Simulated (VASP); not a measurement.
# HfCS2O in VASP: further runs

The runs below take HfCS2O through single point, with PBE+D3(BJ).

Everything below comes from runs of VASP 6.6.1. Logs are shortened: lines on timing, memory, paths and dates and some standing lists are left out, and cuts for length are marked.

**1. The cell of the first run**

The cell holds a slab with vacuum, 5 atoms: a = 3.513 Å, b = 3.513 Å, c = 22.090 Å, α = 90.00°, β = 90.00°, γ = 120.00°.

**2. Single point, PBE+D3(BJ)**

The input, INCAR:

```
PREC     = Accurate       # precision mode
ENCUT    = 520            # plane-wave cutoff, eV
EDIFF    = 1E-6           # SCF threshold, eV
ISMEAR   = 0              # smearing method
SIGMA    = 0.05           # smearing width, eV
LREAL    = F              # projectors in reciprocal space
LASPH    = T              # aspherical terms in the spheres
NELM     = 120            # most SCF steps
ALGO     = Normal         # electronic algorithm
ISIF     = 2              # what is computed and relaxed
LWAVE    = F              # write WAVECAR
LCHARG   = F              # write CHGCAR
LDIPOL   = T            
IDIPOL   = 3            
DIPOL    = 0.5 0.5 0.354
GGA      = PE             # functional
IVDW     = 12             # dispersion correction
NBANDS   = 24             # bands
GGA_COMPAT= F            
NELMDL   = -8
```

The input, KPOINTS:

```
Automatic mesh
0
Gamma
  9 9 1
```

The input, POSCAR:

```
HfCS2O
1.0
    3.5128933307      0.0000000000      0.0000000000
   -1.7564466654      3.0422548652      0.0000000000
    0.0000000000      0.0000000000     22.0900026297
Hf S O C
1 2 1 1
Direct
    0.0000000000      0.0000000000      0.2521503238
    0.3333333333      0.6666666667      0.3232232585
    0.3333333333      0.6666666667      0.1810773890
    0.3333333333      1.1666666667      0.4816659739
    0.3333333333      1.1666666667      0.5337257232
```

Potentials or basis: VASP PAW PBE potentials, release 64 (Hf_pv, S, O, C).

On the command line:

```console
> cat potpaw_PBE.64/Hf_pv/POTCAR potpaw_PBE.64/S/POTCAR potpaw_PBE.64/O/POTCAR potpaw_PBE.64/C/POTCAR > POTCAR
> mpirun -np 1 vasp_std > vasp.out
```

OUTCAR:

```text
PREC = Accurate
   ENCUT = 520
   EDIFF = 1E-6
   ISMEAR = 0
   LREAL = F
   LASPH = T
   NELM = 120
   ISIF = 2
   GGA = PE
   IVDW = 12
   NELMDL = -8
 IVDW          = 12

 ion  position               nearest neighbor table
   1  0.000  0.000  0.252-   2 2.56   2 2.56   2 2.56   3 2.56   3 2.56   3 2.56
   2  0.333  0.667  0.323-   1 2.56   1 2.56   1 2.56
   3  0.333  0.667  0.181-   1 2.56   1 2.56   1 2.56
   4  0.333  0.167  0.482-   5 1.15
   5  0.333  0.167  0.534-   4 1.15

  LATTYP: Found a hexagonal cell.
 ALAT       =     3.5128933307
 C/A-ratio  =     6.2882645586

  Lattice vectors:

 A1 = (   3.5128933307,   0.0000000000,   0.0000000000)
 A2 = (  -1.7564466654,   3.0422548652,   0.0000000000)
 A3 = (   0.0000000000,   0.0000000000,  22.0900026297)

Analysis of symmetry for initial positions (statically):
=====================================================================
 Subroutine PRICEL returns:
 Original cell was already a primitive cell.

 Routine SETGRP: Setting up the symmetry group for a
 hexagonal supercell.

 Subroutine GETGRP returns: Found  2 space group operations
 (whereof  2 operations were pure point group operations)
 out of a pool of 24 trial point group operations.

The static configuration has the point symmetry C_1h.

Analysis of symmetry for dynamics (positions and initial velocities):
=====================================================================
 Subroutine PRICEL returns:
 Original cell was already a primitive cell.

 Routine SETGRP: Setting up the symmetry group for a
 hexagonal supercell.

 Subroutine GETGRP returns: Found  2 space group operations
 (whereof  2 operations were pure point group operations)
 out of a pool of 24 trial point group operations.

The dynamic configuration has the point symmetry C_1h.

 Subroutine INISYM returns: Found  2 space group operations
 (whereof  2 operations are pure point group operations),
 and found     1 'primitive' translations

----------------------------------------------------------------------------------------

                                     Primitive cell

  volume of cell :     236.0784

  direct lattice vectors                    reciprocal lattice vectors
     3.512893331  0.000000000  0.000000000     0.284665632  0.164351779  0.000000000
    -1.756446665  3.042254865  0.000000000     0.000000000  0.328703558  0.000000000
     0.000000000  0.000000000 22.090002630     0.000000000  0.000000000  0.045269347

  length of vectors
     3.512893331  3.512893331 22.090002630     0.328703558  0.328703558  0.045269347

  position of ions in fractional coordinates (direct lattice)
     0.000000000  0.000000000  0.252150324
     0.333333333  0.666666667  0.323223259
     0.333333333  0.666666667  0.181077389
     0.333333333  0.166666667  0.481665974
     0.333333333  0.166666667  0.533725723

  ion indices of the primitive-cell ions
   primitive index   ion index
                 1           1
                 2           2
                 3           3
                 4           4
                 5           5

----------------------------------------------------------------------------------------

 KPOINTS: Automatic mesh

Automatic generation of k-mesh.
 Grid dimensions read from file:
 generate k-points for:    9    9    1

 Generating k-lattice:

  Cartesian coordinates                     Fractional coordinates (reciprocal lattice)
     0.031629515  0.018261309  0.000000000     0.111111111  0.000000000  0.000000000
     0.000000000  0.036522618  0.000000000     0.000000000  0.111111111  0.000000000
     0.000000000  0.000000000  0.045269347     0.000000000  0.000000000  1.000000000

  Length of vectors
     0.036522618  0.036522618  0.045269347

  Shift w.r.t. Gamma in fractional coordinates (k-lattice)
     0.000000000  0.000000000  0.000000000

 Subroutine IBZKPT returns following result:
 ===========================================

 Found     25 irreducible k-points:

 Following reciprocal coordinates:
            Coordinates               Weight
  0.000000  0.000000  0.000000      1.000000
  0.111111  0.000000  0.000000      2.000000
  0.000000  0.111111  0.000000      4.000000
  0.222222  0.000000  0.000000      2.000000
  0.000000  0.222222  0.000000      4.000000
  0.333333  0.000000  0.000000      2.000000
[... 16 lines left out ...]
 -0.222222 -0.444444  0.000000      4.000000
  0.444444  0.333333  0.000000      4.000000
   k-points           NKPTS =     25   k-points in BZ     NKDIM =     25   number of bands    NBANDS=     24
   number of dos      NEDOS =    301   number of ions     NIONS =      5
   total plane-waves  NPLWV = 131712
   dimension x,y,z NGX =    28 NGY =   28 NGZ =  168
   dimension x,y,z NGXF=    56 NGYF=   56 NGZF=  336
   ions per type =               1   2   1   1
   NGX,Y,Z   is equivalent  to a cutoff of  13.25, 13.25, 12.64 a.u.
   NGXF,Y,Z  is equivalent  to a cutoff of  26.50, 26.50, 25.29 a.u.
 SYSTEM =  unknown system
   PREC   = accura    normal or accurate (medium, high low for compatibility)
   ISTART =      0    job   : 0-new  1-cont  2-samecut
   ICHARG =      2    charge: 1-file 2-atom 10-const
   ISPIN  =      1    spin polarized calculation?
   LNONCOLLINEAR =      F non collinear calculations
   LSORBIT =      F    spin-orbit coupling
   LASPH  =      T    aspherical Exc in radial PAW
   ENCUT  =  520.0 eV  38.22 Ry    6.18 a.u.   6.53  6.53 41.07*2*pi/ulx,y,z
   NELM   =    120;   NELMIN=  2; NELMDL= -8     # of ELM steps
   EDIFF  = 0.1E-05   stopping-criterion for ELM
   LREAL  =      F    real-space projection
   EDIFFG = 0.1E-04   stopping-criterion for IOM
   NSW    =      0    number of steps for IOM
   IBRION =     -1    ionic relax: 0-MD 1-quasi-New 2-CG
   NFREE  =      0    steps in history (QN), initial steepest desc. (CG)
   ISIF   =      2    stress and relaxation
   ISYM   =      2    0-nonsym 1-usesym 2-fastsym
   POTIM  = 0.5000    time-step for ionic-motion
   TEBEG  =    0.0;   TEEND  =   0.0 temperature during run
   PSTRESS=    0.0 pullay stress
   NELECT =      32.0000    total number of electrons
   NUPDOWN=      -1.0000    fix difference up-down
   EMIN   =  10.00;   EMAX   =-10.00  energy-range for DOS
   EFERMI =   0.00;   METHOD = LEGACY
   ISMEAR =     0;   SIGMA  =   0.05  broadening in eV -4-tet -1-fermi 0-gaus
   EFERMI_NEDOS =   21; number of points for ismear=-14 and -15
   IALGO  =     38    algorithm
   IMIX   =      4    mixing-type and parameters
     AMIX     =   0.40;   BMIX     =  1.00
     AMIX_MAG =   1.60;   BMIX_MAG =  1.00
  volume/ion in A,a.u.               =      47.22       318.63
  Fermi-wavevector in a.u.,A,eV,Ry     =   0.840955  1.589174  9.622111  0.707205
  Thomas-Fermi vector in A             =   1.955421
   LORBIT       =      0    0 simple, 1 ext, 2 COOP (PROOUT), +10 PAW based schemes
   GGA     = PE    functional components
   LHFCALC =     F    Hartree Fock is set to
   AEXX    =    0.0000 exact exchange contribution
   IVDW    =    12    specifies the selected vdW correction
   LEPSILON=     F    determine dielectric tensor
   LRPA    =     F    only Hartree local field effects (RPA)
 non-spin polarized calculation
 Gauss-broadening in eV      SIGMA  =   0.05
  energy-cutoff  :      520.00
  volume of cell :      236.08
 maximum number of plane-waves:      6479
 NGX is ok and might be reduce to    28
   NGX = 13   NGY = 13   NGZ = 83

 dipolmoment           0.000000      0.000000     -0.000346 electrons x Angstroem

 number of electron      31.9999997 magnetization

 dipolmoment           0.000000      0.000000      0.020976 electrons x Angstroem

 Free energy of the ion-electron system (eV)
  ---------------------------------------------------
  ext. energy  EPLUGINS =         0.00000000
  ---------------------------------------------------
  free energy    TOTEN  =       -37.02741737 eV

  energy without entropy =      -37.02741737  energy(sigma->0) =      -37.02741737

 E-fermi :  -3.2178     XC(G=0):  -4.3965

 val. band max:       -3.4781864931   @ k =   0.1111   0.1111   0.0000
 cond. band min:      -2.3796740455   @ k =   0.4444   0.0000   0.0000
 fundamental gap:      1.0985124476
 Fermi energy:        -3.2177644319

 k-point     1 :       0.0000    0.0000    0.0000
  band No.  band energies     occupation
      1     -33.6164      2.00000
      2     -33.5942      2.00000
      3     -33.5942      2.00000
      4     -26.2175      2.00000
      5     -16.0695      2.00000
      6     -14.6578      2.00000
[... 16 lines left out ...]
     23       1.7401      0.00000
     24       1.7407      0.00000

 k-point     2 :       0.1111    0.0000    0.0000
  band No.  band energies     occupation
      1     -33.6250      2.00000
      2     -33.6103      2.00000
      3     -33.6011      2.00000
      4     -26.2088      2.00000
      5     -15.9309      2.00000
      6     -14.6245      2.00000
[... 16 lines left out ...]
     23       1.6975      0.00000
     24       2.0081      0.00000

 k-point     3 :       0.0000    0.1111    0.0000
  band No.  band energies     occupation
      1     -33.6249      2.00000
      2     -33.6103      2.00000
      3     -33.6011      2.00000
      4     -26.2088      2.00000
      5     -15.9309      2.00000
      6     -14.6245      2.00000
[... 16 lines left out ...]
     23       1.6966      0.00000
     24       2.0077      0.00000
[... 514 lines left out ...]
 k-point    23 :      -0.2222   -0.4444    0.0000
  band No.  band energies     occupation
      1     -33.8128      2.00000
      2     -33.7128      2.00000
      3     -33.5612      2.00000
      4     -26.1381      2.00000
      5     -14.6423      2.00000
      6     -14.3026      2.00000
[... 16 lines left out ...]
     23       2.9723      0.00000
     24       4.0498      0.00000

 k-point    24 :       0.4444    0.3333    0.0000
  band No.  band energies     occupation
      1     -33.8128      2.00000
      2     -33.7128      2.00000
      3     -33.5612      2.00000
      4     -26.1381      2.00000
      5     -14.6423      2.00000
      6     -14.3027      2.00000
[... 16 lines left out ...]
     23       2.9740      0.00000
     24       4.0452      0.00000

 [... further k-points ...]

------------------------ aborting loop because EDIFF is reached ----------------------------------------

 vacuum level on the upper side and lower side of the slab       (xc-potential included)         0.080        -0.281

 Edisp (eV)   -0.85570

 E8    (eV) :    -0.3641

  FORCE on cell =-STRESS in cart. coord.  units (eV):
  Direction    XX          YY          ZZ          XY          YZ          ZX
  --------------------------------------------------------------------------------------
  -------------------------------------------------------------------------------------
  Total      -0.19278    -0.18474    -1.28971    -0.00696    -0.00028    -0.00049
  in kB      -1.30830    -1.25373    -8.75279    -0.04726    -0.00192    -0.00333
  external pressure =       -3.77 kB  Pullay stress =        0.00 kB

 VOLUME and BASIS-vectors are now :
 -----------------------------------------------------------------------------
  energy-cutoff  :      520.00
  volume of cell :      236.08
      direct lattice vectors                 reciprocal lattice vectors
     3.512893331  0.000000000  0.000000000     0.284665632  0.164351779  0.000000000
    -1.756446665  3.042254865  0.000000000     0.000000000  0.328703558  0.000000000
     0.000000000  0.000000000 22.090002630     0.000000000  0.000000000  0.045269347

 POSITION                                       TOTAL-FORCE (eV/Angst)
 -----------------------------------------------------------------------------------
      0.00000      0.00000      5.57000         0.000117      0.000068      0.014972
     -0.00000      2.02817      7.14000        -0.000080     -0.000046     -0.047275
     -0.00000      2.02817      4.00000         0.000047      0.000027      0.068831
      0.87822      0.50704     10.64000        -0.000186     -0.000107      0.698880
      0.87822      0.50704     11.79000         0.000102      0.000059     -0.735408
 -----------------------------------------------------------------------------------
    total drift:                               -0.000010     -0.000006      0.000327

  FREE ENERGIE OF THE ION-ELECTRON SYSTEM (eV)
  ---------------------------------------------------
  free  energy   TOTEN  =       -37.8831215905 eV

  energy  without entropy=      -37.8831215905  energy(sigma->0) =      -37.88312159

 vacuum level on the upper side and lower side of the slab         3.706         3.340
```

Run time: 6.6 min. Hardware: 1 thread of Intel Xeon 8259CL, shared host; peak memory 0.47 GiB.

Results:

```yaml
Free_energy: -37.8831 eV
Largest_force: 0.735 eV/Å
Band_gap_on_the_k_mesh: 1.10 eV (least direct gap 1.42 eV)
Dispersion_energy_per_atom: -0.171 eV
```

Forces in eV/Å, atoms in the order of the input:
```
Hf   0.000  0.000  0.015
S    0.000  0.000 -0.047
S    0.000  0.000  0.069
O    0.000  0.000  0.699
C    0.000  0.000 -0.735
```

Levels at points of the mesh, in eV from the valence-band top:
```tsv
k point	band 12	band 13	band 14	band 15	band 16	band 17	band 18	band 19	band 20	band 21
(0.00, 0.00, 0.00)	-1.39	-1.39	-0.37	-0.37	-0.32	2.78	4.37	4.37	4.38	4.38
```

Caveat: spin-orbit coupling is left out, which moves the levels of the heavy elements.

**3. Single point, PBE+D3(BJ)**

INCAR, as its differences from that of step 2:

```diff
@@ -11,3 +11,3 @@
 LWAVE    = F              # write WAVECAR
-LCHARG   = F              # write CHGCAR
+LCHARG   = T              # write CHGCAR
 LDIPOL   = T            
@@ -17,2 +17,5 @@
 IVDW     = 12             # dispersion correction
+LELF     = T              # ELF
+LVHAR    = T            
+LVACPOTAV= T            
 NBANDS   = 24             # bands
```

KPOINTS is that of step 2.

POSCAR, as its differences from that of step 2:

```diff
@@ -11,3 +11,3 @@
     0.3333333333      0.6666666667      0.1810773890
-    0.3333333333      1.1666666667      0.4816659739
-    0.3333333333      1.1666666667      0.5337257232
+    0.5000000000      1.0000000000      0.4816659739
+    0.5000000000      1.0000000000      0.5337257232
```

Potentials or basis: VASP PAW PBE potentials, release 64 (Hf_pv, S, O, C).

On the command line:

```console
> cat potpaw_PBE.64/Hf_pv/POTCAR potpaw_PBE.64/S/POTCAR potpaw_PBE.64/O/POTCAR potpaw_PBE.64/C/POTCAR > POTCAR
> mpirun -np 1 vasp_std > vasp.out
```

Run time: 6.1 min. Hardware: 1 thread of Intel Xeon 8259CL, shared host; peak memory 0.46 GiB.

Results (log left out):

```yaml
Free_energy: -37.8791 eV
Largest_force: 0.733 eV/Å
Band_gap_on_the_k_mesh: 1.09 eV (least direct gap 1.42 eV)
Dispersion_energy_per_atom: -0.171 eV
```

Forces on the atoms (eV/Å):
```
Hf   0.000 -0.001  0.014
S    0.000 -0.011 -0.060
S    0.000  0.002  0.067
O    0.000  0.012  0.712
C    0.000 -0.003 -0.733
```

Levels at points of the mesh, in eV from the valence-band top:
| k point | band 13 | band 14 | band 15 | band 16 | band 17 | band 18 | band 19 | band 20 |
| --- | --- | --- | --- | --- | --- | --- | --- | --- |
| (0.00, 0.00, 0.00) | -1.39 | -0.38 | -0.38 | -0.32 | 2.78 | 4.37 | 4.37 | 4.38 |

Caveat: spin-orbit coupling is left out, which moves the levels of the heavy elements.

**4. Single point, PBE+D3(BJ)**

The input, INCAR:

```
ALGO     = Normal         # electronic algorithm
DIPOL    = 0.5 0.5 0.354
EDIFF    = 1E-6           # SCF threshold, eV
ENCUT    = 520            # plane-wave cutoff, eV
GGA      = PE             # functional
GGA_COMPAT= False        
IDIPOL   = 3            
ISIF     = 2              # what is computed and relaxed
ISMEAR   = 0              # smearing method
IVDW     = 12             # dispersion correction
LASPH    = True           # aspherical terms in the spheres
LCHARG   = False          # write CHGCAR
LDIPOL   = True         
LREAL    = False          # projectors in reciprocal space
LWAVE    = False          # write WAVECAR
NBANDS   = 24             # bands
NELM     = 120            # most SCF steps
NELMDL   = -8           
PREC     = Accurate       # precision mode
SIGMA    = 0.05           # smearing width, eV
```

The input, KPOINTS:

```
k-points
0
Gamma
  9 9 1
```

POSCAR, as its differences from that of step 3:

```diff
@@ -11,3 +11,3 @@
     0.3333333333      0.6666666667      0.1810773890
-    0.5000000000      1.0000000000      0.4816659739
-    0.5000000000      1.0000000000      0.5337257232
+    0.6666666667      0.8333333333      0.4816659739
+    0.6666666667      0.8333333333      0.5337257232
```

On the command line:

```console
> cat potpaw_PBE.64/Hf_pv/POTCAR potpaw_PBE.64/S/POTCAR potpaw_PBE.64/O/POTCAR potpaw_PBE.64/C/POTCAR > POTCAR
> mpirun -np 1 vasp_std > vasp.out
```

Run time: 6.5 min. Hardware: 1 thread of Intel Xeon 8259CL, shared host; peak memory 0.47 GiB.

The run converged. Its results:

```
Free energy                : -37.8791 eV
Largest force              : 0.733 eV/Å
Band gap on the k mesh     : 1.10 eV (least direct gap 1.42 eV)
Dispersion energy per atom : -0.171 eV
```

Forces in eV/Å, atoms in the order of the input:
```
Hf  -0.001  0.000  0.013
S   -0.009 -0.005 -0.060
S    0.002  0.001  0.067
O    0.011  0.006  0.712
C   -0.002 -0.001 -0.733
```

Levels at points of the mesh, in eV from the valence-band top:
| k point | band 13 | band 14 | band 15 | band 16 | band 17 | band 18 | band 19 | band 20 |
| --- | --- | --- | --- | --- | --- | --- | --- | --- |
| (0.00, 0.00, 0.00) | -1.39 | -0.38 | -0.38 | -0.32 | 2.78 | 4.37 | 4.37 | 4.38 |

Caveat: spin-orbit coupling is left out, which moves the levels of the heavy elements.

**5. Overview**

| cell | gap on the mesh (eV) | largest force (eV/Å) |
| --- | --- | --- |
| as given, atomic positions A | 1.10 | 0.74 |
| as given, atomic positions B | 1.09 | 0.73 |
| as given, atomic positions C | 1.10 | 0.73 |

Alike in all rows: task single point; level PBE+D3(BJ); potentials or basis VASP PAW PBE potentials, release 64 (Hf_pv, S, O, C); no spin polarisation; k mesh 9 × 9 × 1; cutoff (eV) 520; smearing gaussian 0.05 eV.

Caveats: spin-orbit coupling is left out, which moves the levels of the heavy elements.

Absolute energies hang on the potentials; compare differences alone.
